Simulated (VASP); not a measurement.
Here is a VASP 6.6.1 calculation.

INCAR

```
  PREC = Accurate
  ENCUT = 500
  EDIFF = 1E-6
  ISMEAR = -1
  SIGMA = 0.05
  LREAL = F
  LASPH = T
  NELM = 120
  ALGO = Normal
  ISIF = 2
  LWAVE = F
  LCHARG = F
  GGA = PE
  NBANDS = 13
  GGA_COMPAT = F
```

The input KPOINTS:

```
regular mesh
0
Gamma
  18 18 18
```

File POSCAR:

```
Mo
1.0
   -1.5302490222      1.5302490222      1.5302490222
    1.5302490222     -1.5302490222      1.5302490222
    1.5302490222      1.5302490222     -1.5302490222
Mo
1
Direct
    0.0000000000      0.0000000000      0.0000000000
```

Potentials or basis: VASP PAW PBE potentials, release 64 (Mo_sv).

The run is started by

```console
$ cat potpaw_PBE.64/Mo_sv/POTCAR > POTCAR
$ mpirun -np 1 vasp_std > vasp.out
```

**Question.** What does it give for the band gap on the k mesh?

**Answer.** Zero (bands 7 and 8 overlap by 6.04 eV).

**Question.** What does it give for the pressure?

**Answer.** 31.7 GPa.

Caveat: the cell stands under pressure.

Timing: the PBE single point behind this took 27 s (wall time) on one MPI rank of Intel Xeon 8481C. The host was shared with other jobs, which can slow a run.
